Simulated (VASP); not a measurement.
Here is a VASP 6.6.1 calculation.

INCAR

```
ALGO = Normal ; EDIFF = 1E-6
ENCUT = 520 ; GGA = PE
GGA_COMPAT = F ; ISIF = 2
ISMEAR = -1 ; ISYM = -1
LASPH = T ; LCHARG = F
LREAL = Auto ; LWAVE = F
NBANDS = 170 ; NELECT = 296.0
NELM = 120 ; PREC = Accurate
SIGMA = 0.01
```

The input KPOINTS:

```
explicit points
1
Reciprocal
  0.25000000   0.25000000   0.25000000 1
```

The input POSCAR:

```
Zn16Se16F
1.0
   -5.6648850000      5.6648850000     -5.6648850000
    5.6648850000      5.6648850000      5.6648850000
    5.6648850000     -5.6648850000     -5.6648850000
Zn Se F
16 16 1
Direct
   -0.0054923445      0.0065024268      0.0108611207
   -0.0074246874      0.2477057345      0.7474366205
   -0.0111793090      0.4963840396      0.4958218922
   -0.0254472068      0.7573032815      0.2463784349
    0.2410763855      0.0016781453      0.7494668471
    0.2680134725      0.2747774227      0.5235786781
    0.2423038597      0.5022526494      0.2500811579
    0.2152958974      0.7484809489     -0.0027735779
    0.4908745720     -0.0031401344      0.4965974596
    0.4945848857      0.2492779642      0.2487166995
    0.5089805000      0.5246070309      0.0136222536
    0.4888495530      0.7536811427      0.7580108864
    0.7416235281     -0.0191149511      0.2393144786
    0.7417064071      0.2386189658     -0.0021152239
    0.7416816935      0.4997116446      0.7552849705
    0.7416803695      0.7502788671      0.5071477179
    0.0276175068      0.0361990579      0.2752028505
   -0.0055725756      0.2507765824     -0.0011220881
   -0.0166024553      0.4938114366      0.7429693630
   -0.0102384250      0.7495333091      0.5019820349
    0.2385503854      0.0045639055     -0.0007734491
    0.2512768573      0.2596194804      0.7615820974
    0.2448258879      0.5076538182      0.5023425895
    0.2321949166      0.7500541494      0.2520185317
    0.4889687964     -0.0019285475      0.7461553059
    0.4999608995      0.2520941731      0.5012596902
    0.4936217593      0.5014591647      0.2539142454
    0.4556711213      0.7503047282     -0.0107948352
    0.7417102024     -0.0024848695      0.4989025373
    0.7416928146      0.2405484842      0.2481024769
    0.7417491264      0.4790097239     -0.0067979315
    0.7416816935      0.7532620698      0.7613246341
    0.7416152314     -0.2411296081      0.1474104947
```

Potentials or basis: VASP PAW PBE potentials, release 64 (Zn, Se, F).

Run with:

```console
$ cat potpaw_PBE.64/Zn/POTCAR potpaw_PBE.64/Se/POTCAR potpaw_PBE.64/F/POTCAR > POTCAR
$ mpirun -np 1 vasp_std > vasp.out
```

(1) Estimate the largest force.

Answers

(1) 0.676 eV/Å.

Caveat: the cell carries a net charge on a neutralising background, which shifts energy and pressure.

The PBE single point behind this (33 atoms in its input) took 7.1 min (wall time) on one MPI rank of Intel Xeon Platinum 8488C (Sapphire Rapids). The host was shared, so the time is rough.
